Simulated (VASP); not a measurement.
A run of VASP 6.6.1:

File POSCAR:

```
YZnSi
1.0
    4.0818030464      0.0000000000      0.0000000000
   -2.0409015232      3.5349451314      0.0000000000
    0.0000000000      0.0000000000      4.0715064400
Y Zn Si
1 1 1
Direct
    0.0000000000      0.0000000000      0.0000000000
    0.2933333333      0.6466666667      0.5000000000
    0.7066666667      0.3533333333      0.5000000000
```

File INCAR.step1:

```
  PREC = Accurate
  ENCUT = 520
  ISMEAR = -1
  SIGMA = 0.05
  LREAL = False
  LASPH = True
  NELM = 60
  NBANDS = 20
  GGA = PE
  ALGO = Normal
  EDIFF = 1E-4
  LWAVE = True
  LCHARG = False
```

The input INCAR.step2:

```
  PREC = Accurate
  ENCUT = 520
  EDIFF = 1E-8
  ISMEAR = -1
  SIGMA = 0.05
  LREAL = False
  LASPH = True
  NELM = 60
  ALGO = Normal
  ISIF = 2
  LWAVE = False
  LCHARG = False
  METAGGA = R2SCAN
  LMIXTAU = True
  LEFG = True
  NBANDS = 20
  ISTART = 1
```

The input KPOINTS:

```
Automatic mesh
0
Gamma
  9 9 8
```

Potentials or basis: VASP PAW PBE potentials, release 64 (Y_sv, Zn, Si).

Launch:

```bash
$ cat potpaw_PBE.64/Y_sv/POTCAR potpaw_PBE.64/Zn/POTCAR potpaw_PBE.64/Si/POTCAR > POTCAR
$ cp INCAR.step1 INCAR
$ mpirun -np 1 vasp_std > vasp.out
$ cp INCAR.step2 INCAR
$ mpirun -np 1 vasp_std > vasp.out
```

Hardware: 1 thread of Intel(R) Xeon(R) Platinum 8259CL CPU @ 2.50GHz (Skylake/Cascade Lake), on a shared host.

**Question.** How long does it take, and how much memory?

**Answer.** It took 12 min on 1 thread of Intel(R) Xeon(R) Platinum 8259CL CPU @ 2.50GHz (Skylake/Cascade Lake), with other jobs on the host, peak memory 0.32 GiB. Counts: k points 125.
